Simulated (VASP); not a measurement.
# V2N3 (C2/m) in VASP: notebook

V2N3 is run at these levels: PBEsol; tasks: single point.

All numbers are computed with VASP 6.6.1; they aren't measurements. Logs are shortened: lines on timing, memory, paths and dates and some standing lists are left out, and cuts for length are marked.

## 1. The cell of the first run

The structure is monoclinic, space group C2/m (No. 12). The conventional cell has a = 4.767 Å, b = 2.780 Å, c = 6.196 Å, α = 90.00°, β = 90.00°, γ = 90.00°. Within 2.6 Å of V (site symmetry m) lie 6 N at 1.99 to 2.02 Å. Within 2.8 Å of N (site symmetry 2/m) lie 6 V at 2.01 to 2.02 Å and 8 N at 2.43 to 2.78 Å. Within 1.8 Å of N (site symmetry m) lie 1 N at 1.33 Å.

## 2. Single point, PBEsol (strain -0.0100 x Voigt [0, 1, 0, 0, 0, 0])

Input file INCAR:

```
PREC = Accurate ; ENCUT = 520
EDIFF = 1E-7 ; ISMEAR = 0
SIGMA = 0.15 ; LREAL = False
LASPH = True ; NELM = 100
ALGO = Normal ; ISIF = 2
LWAVE = False ; LCHARG = True
GGA = PS ; LELF = True
LVHAR = True ; NBANDS = 28
```

Input file KPOINTS:

```
Automatic mesh
0
Gamma
  18 18 8
```

Input file POSCAR:

```
V2N3
1.0
    2.7797869938      0.0000000000      0.0000000000
   -1.3898934969      2.3832924922      0.0000000000
    0.0000000000      0.0000000000      6.1963538749
V N
2 3
Direct
    0.6666666667      0.3333333333      0.3021155180
    0.3333333333      0.6666666667      0.6978844820
    0.0000000000      0.0000000000      0.5000000000
    0.0000000000      0.0000000000      0.1074399115
    0.0000000000      0.0000000000      0.8925600885
```

Potentials or basis: VASP PAW PBE potentials, release 64 (V_sv, N).

Launch:

```sh
$ cat potpaw_PBE.64/V_sv/POTCAR potpaw_PBE.64/N/POTCAR > POTCAR
$ mpirun -np 1 vasp_std > vasp.out
```

OUTCAR:

```text
PREC = Accurate
   ENCUT = 520
   EDIFF = 1E-7
   ISMEAR = 0
   LREAL = False
   LASPH = True
   NELM = 100
   ISIF = 2
   GGA = PS

 ion  position               nearest neighbor table
   1  0.667  0.333  0.302-   4 1.99   4 2.00   4 2.00   3 2.01   3 2.02   3 2.02
   2  0.333  0.667  0.698-   5 1.99   5 2.00   5 2.00   3 2.01   3 2.02   3 2.02
   3  0.000  0.000  0.500-   2 2.01   1 2.01   2 2.02   1 2.02   1 2.02   2 2.02
   4  0.000  0.000  0.107-   5 1.33   1 1.99   1 2.00   1 2.00
   5  0.000  0.000  0.893-   4 1.33   2 1.99   2 2.00   2 2.00

  Warning from LATTYP: Monoclinic adjustment (A1->A3, A2->A1, A3->A2)!
  LATTYP: Found a base centered orthorhombic cell.
 ALAT       =     2.7797869938
 B/A-ratio  =     1.7147302995
 C/A-ratio  =     2.2290750654

  Lattice vectors:

 A1 = (   1.3898934969,  -2.3832924922,   0.0000000000)
 A2 = (   1.3898934969,   2.3832924922,   0.0000000000)
 A3 = (   0.0000000000,   0.0000000000,   6.1963538749)

Analysis of symmetry for initial positions (statically):
=====================================================================
 Subroutine PRICEL returns:
 Original cell was already a primitive cell.

 Routine SETGRP: Setting up the symmetry group for a
 base centered orthorhombic supercell.

 Subroutine GETGRP returns: Found  4 space group operations
 (whereof  4 operations were pure point group operations)
 out of a pool of  8 trial point group operations.

The static configuration has the point symmetry C_2h.

Analysis of symmetry for dynamics (positions and initial velocities):
=====================================================================
 Subroutine PRICEL returns:
 Original cell was already a primitive cell.

 Routine SETGRP: Setting up the symmetry group for a
 base centered orthorhombic supercell.

 Subroutine GETGRP returns: Found  4 space group operations
 (whereof  4 operations were pure point group operations)
 out of a pool of  8 trial point group operations.

The dynamic configuration has the point symmetry C_2h.

 Subroutine INISYM returns: Found  4 space group operations
 (whereof  4 operations are pure point group operations),
 and found     1 'primitive' translations

----------------------------------------------------------------------------------------

                                     Primitive cell

  volume of cell :      41.0511

  direct lattice vectors                    reciprocal lattice vectors
     2.779786994  0.000000000  0.000000000     0.359739794  0.209793805  0.000000000
    -1.389893497  2.383292492  0.000000000     0.000000000  0.419587610  0.000000000
     0.000000000  0.000000000  6.196353875     0.000000000  0.000000000  0.161385231

  length of vectors
     2.779786994  2.758964849  6.196353875     0.416444666  0.419587610  0.161385231

  position of ions in fractional coordinates (direct lattice)
     0.666666667  0.333333333  0.302115518
     0.333333333  0.666666667  0.697884482
     0.000000000  0.000000000  0.500000000
     0.000000000  0.000000000  0.107439912
     0.000000000  0.000000000  0.892560088

  ion indices of the primitive-cell ions
   primitive index   ion index
                 1           1
                 2           2
                 3           3
                 4           4
                 5           5

----------------------------------------------------------------------------------------

 KPOINTS: Automatic mesh

Automatic generation of k-mesh.
 Grid dimensions read from file:
 generate k-points for:   18   18    8

 Generating k-lattice:

  Cartesian coordinates                     Fractional coordinates (reciprocal lattice)
     0.019985544  0.011655211  0.000000000     0.055555556  0.000000000  0.000000000
     0.000000000  0.023310423  0.000000000     0.000000000  0.055555556  0.000000000
     0.000000000  0.000000000  0.020173154     0.000000000  0.000000000  0.125000000

  Length of vectors
     0.023135815  0.023310423  0.020173154

  Shift w.r.t. Gamma in fractional coordinates (k-lattice)
     0.000000000  0.000000000  0.000000000

 Subroutine IBZKPT returns following result:
 ===========================================

 Found    695 irreducible k-points:

 Following reciprocal coordinates:
            Coordinates               Weight
  0.000000  0.000000  0.000000      1.000000
  0.055556  0.000000  0.000000      4.000000
  0.111111  0.000000  0.000000      4.000000
  0.166667  0.000000  0.000000      4.000000
  0.222222  0.000000  0.000000      4.000000
  0.277778  0.000000  0.000000      4.000000
[... 16 lines left out ...]
 -0.333333  0.055556  0.000000      4.000000
 -0.277778  0.055556  0.000000      4.000000
 [... further k-points ...]
   k-points           NKPTS =    695   k-points in BZ     NKDIM =    695   number of bands    NBANDS=     28
   number of dos      NEDOS =    301   number of ions     NIONS =      5
   total plane-waves  NPLWV =  27648
   dimension x,y,z NGX =    24 NGY =   24 NGZ =   48
   dimension x,y,z NGXF=    48 NGYF=   48 NGZF=   96
   ions per type =               2   3
   NGX,Y,Z   is equivalent  to a cutoff of  14.35, 14.46, 12.88 a.u.
   NGXF,Y,Z  is equivalent  to a cutoff of  28.71, 28.92, 25.76 a.u.
 SYSTEM =  unknown system
   PREC   = accura    normal or accurate (medium, high low for compatibility)
   ISTART =      0    job   : 0-new  1-cont  2-samecut
   ICHARG =      2    charge: 1-file 2-atom 10-const
   ISPIN  =      1    spin polarized calculation?
   LNONCOLLINEAR =      F non collinear calculations
   LSORBIT =      F    spin-orbit coupling
   LASPH  =      T    aspherical Exc in radial PAW
   ENCUT  =  520.0 eV  38.22 Ry    6.18 a.u.   5.17  5.13 11.52*2*pi/ulx,y,z
   NELM   =    100;   NELMIN=  2; NELMDL= -5     # of ELM steps
   EDIFF  = 0.1E-06   stopping-criterion for ELM
   LREAL  =      F    real-space projection
   EDIFFG = 0.1E-05   stopping-criterion for IOM
   NSW    =      0    number of steps for IOM
   IBRION =     -1    ionic relax: 0-MD 1-quasi-New 2-CG
   NFREE  =      0    steps in history (QN), initial steepest desc. (CG)
   ISIF   =      2    stress and relaxation
   ISYM   =      2    0-nonsym 1-usesym 2-fastsym
   POTIM  = 0.5000    time-step for ionic-motion
   TEBEG  =    0.0;   TEEND  =   0.0 temperature during run
   PSTRESS=    0.0 pullay stress
   NELECT =      41.0000    total number of electrons
   NUPDOWN=      -1.0000    fix difference up-down
   EMIN   =  10.00;   EMAX   =-10.00  energy-range for DOS
   EFERMI =   0.00;   METHOD = LEGACY
   ISMEAR =     0;   SIGMA  =   0.15  broadening in eV -4-tet -1-fermi 0-gaus
   EFERMI_NEDOS =   21; number of points for ismear=-14 and -15
   IALGO  =     38    algorithm
   IMIX   =      4    mixing-type and parameters
     AMIX     =   0.40;   BMIX     =  1.00
     AMIX_MAG =   1.60;   BMIX_MAG =  1.00
  volume/ion in A,a.u.               =       8.21        55.41
  Fermi-wavevector in a.u.,A,eV,Ry     =   1.636419  3.092383 36.434580  2.677866
  Thomas-Fermi vector in A             =   2.727728
   LORBIT       =      0    0 simple, 1 ext, 2 COOP (PROOUT), +10 PAW based schemes
   GGA     = PS    functional components
   LHFCALC =     F    Hartree Fock is set to
   AEXX    =    0.0000 exact exchange contribution
   IVDW    =     0    specifies the selected vdW correction
   LEPSILON=     F    determine dielectric tensor
   LRPA    =     F    only Hartree local field effects (RPA)
 non-spin polarized calculation
 Gauss-broadening in eV      SIGMA  =   0.15
  energy-cutoff  :      520.00
  volume of cell :       41.05
 maximum number of plane-waves:      1134
 NGX is ok and might be reduce to    24
   NGX = 11   NGY = 11   NGZ = 23

 number of electron      41.0000008 magnetization

 Free energy of the ion-electron system (eV)
  ---------------------------------------------------
  ext. energy  EPLUGINS =         0.00000000
  ---------------------------------------------------
  free energy    TOTEN  =       -49.89247522 eV

  energy without entropy =      -49.86740705  energy(sigma->0) =      -49.87994113

 E-fermi :  10.4365     XC(G=0): -13.6626

 val. band max:       10.4355412332   @ k =   0.0556   0.3333   0.2500
 cond. band min:      10.4409737891   @ k =  -0.1111   0.0000   0.1250
 fundamental gap:      0.0054325559
 Fermi energy:        10.4365397662

 k-point     1 :       0.0000    0.0000    0.0000
  band No.  band energies     occupation
      1     -53.9815      2.00000
      2     -53.9424      2.00000
      3     -28.0818      2.00000
      4     -27.7779      2.00000
      5     -27.7202      2.00000
      6     -27.7045      2.00000
[... 20 lines left out ...]
     27      14.2361      0.00000
     28      14.7322      0.00000

 k-point     2 :       0.0556    0.0000    0.0000
  band No.  band energies     occupation
      1     -53.9785      2.00000
      2     -53.9399      2.00000
      3     -28.0763      2.00000
      4     -27.7797      2.00000
      5     -27.7336      2.00000
      6     -27.7191      2.00000
[... 20 lines left out ...]
     27      14.2395      0.00000
     28      14.7211      0.00000

 k-point     3 :       0.1111    0.0000    0.0000
  band No.  band energies     occupation
      1     -53.9697      2.00000
      2     -53.9327      2.00000
      3     -28.0607      2.00000
      4     -27.8060      2.00000
      5     -27.7698      2.00000
      6     -27.7537      2.00000
[... 20 lines left out ...]
     27      14.2922      0.00000
     28      14.6682      0.00000

 k-point     4 :       0.1667    0.0000    0.0000
  band No.  band energies     occupation
      1     -53.9562      2.00000
      2     -53.9218      2.00000
      3     -28.0388      2.00000
      4     -27.8815      2.00000
      5     -27.8436      2.00000
      6     -27.7540      2.00000
[... 20 lines left out ...]
     27      14.4001      0.00000
     28      14.6011      0.00000

 k-point     5 :       0.2222    0.0000    0.0000
  band No.  band energies     occupation
      1     -53.9394      2.00000
      2     -53.9084      2.00000
      3     -28.0299      2.00000
      4     -27.9755      2.00000
      5     -27.9193      2.00000
      6     -27.7724      2.00000
[... 20 lines left out ...]
     27      14.5287      0.00000
     28      14.5535      0.00000

 k-point     6 :       0.2778    0.0000    0.0000
  band No.  band energies     occupation
      1     -53.9212      2.00000
      2     -53.8944      2.00000
      3     -28.0999      2.00000
      4     -28.0619      2.00000
      5     -27.9308      2.00000
      6     -27.7978      2.00000
[... 463 lines left out ...]
      5     -27.8603      2.00000
      6     -27.8541      2.00000
[... 20 lines left out ...]
     27      14.3917      0.00000
     28      14.9561      0.00000

 k-point    22 :      -0.3889    0.0556    0.0000
  band No.  band energies     occupation
      1     -53.8951      2.00000
      2     -53.8755      2.00000
      3     -28.2338      2.00000
      4     -28.1838      2.00000
      5     -27.8838      2.00000
      6     -27.8419      2.00000
[... 20 lines left out ...]
     27      14.2228      0.00000
     28      14.9067      0.00000

 k-point    23 :      -0.3333    0.0556    0.0000
  band No.  band energies     occupation
      1     -53.9112      2.00000
      2     -53.8870      2.00000
      3     -28.1468      2.00000
      4     -28.1051      2.00000
      5     -27.9159      2.00000
      6     -27.8185      2.00000
[... 20 lines left out ...]
     27      14.2987      0.00000
     28      14.8418      0.00000

 k-point    24 :      -0.2778    0.0556    0.0000
  band No.  band energies     occupation
      1     -53.9291      2.00000
      2     -53.9004      2.00000
      3     -28.0561      2.00000
      4     -28.0201      2.00000
      5     -27.9355      2.00000
      6     -27.7910      2.00000
[... 20 lines left out ...]
     27      14.3185      0.00000
     28      14.7754      0.00000

 [... further k-points ...]

------------------------ aborting loop because EDIFF is reached ----------------------------------------

  FORCE on cell =-STRESS in cart. coord.  units (eV):
  Direction    XX          YY          ZZ          XY          YZ          ZX
  --------------------------------------------------------------------------------------
  -------------------------------------------------------------------------------------
  Total        0.6160807      1.6524506      0.7034706      0.0000000     -0.0077548      0.0000000
  in kB       24.0449071     64.4932114     27.4556339      0.0000000     -0.3026622      0.0000000
  external PRESSURE =      38.6645841 kB  Pullay stress =       0.0000000 kB

 VOLUME and BASIS-vectors are now :
 -----------------------------------------------------------------------------
  energy-cutoff  :      520.00
  volume of cell :       41.05
      direct lattice vectors                 reciprocal lattice vectors
     2.779786994  0.000000000  0.000000000     0.359739794  0.209793805  0.000000000
    -1.389893497  2.383292492  0.000000000     0.000000000  0.419587610  0.000000000
     0.000000000  0.000000000  6.196353875     0.000000000  0.000000000  0.161385231

 POSITION                                       TOTAL-FORCE (eV/Angst)
 -----------------------------------------------------------------------------------
      1.38989      0.79443      1.87201         0.000000     -0.054815     -0.049543
     -0.00000      1.58886      4.32434         0.000000      0.054815      0.049543
      0.00000      0.00000      3.09818         0.000000      0.000000      0.000000
      0.00000      0.00000      0.66574        -0.000000      0.021095      0.021165
      0.00000      0.00000      5.53062         0.000000     -0.021095     -0.021165
 -----------------------------------------------------------------------------------
    total drift:                               -0.000000      0.000000      0.000000

  FREE ENERGIE OF THE ION-ELECTRON SYSTEM (eV)
  ---------------------------------------------------
  free  energy   TOTEN  =       -49.8924752206 eV

  energy  without entropy=      -49.8674070476  energy(sigma->0) =      -49.87994113
```

Wall time 5.4 min (1 thread of Intel Xeon 6975P-C (Granite Rapids), shared host); peak memory 0.69 GiB.

Results:

```
Free energy            : -49.8925 eV
Pressure               : 3.9 GPa
Largest force          : 0.074 eV/Å
Band gap on the k mesh : zero (an odd number of electrons rules out a gap without spin polarisation)
```

Forces in eV/Å, atoms in the order of the input:
```
V    0.000 -0.055 -0.050
V    0.000  0.055  0.050
N    0.000  0.000  0.000
N    0.000  0.021  0.021
N    0.000 -0.021 -0.021
```

Caveat: the cell differs from its parent crystal (strain -0.0100 x Voigt [0, 1, 0, 0, 0, 0]); the cell stands under pressure; the PAW data sets were made with another functional, which shifts forces and pressure a little; the run has no spin polarisation.

(Part 1 of 2 ends here.)
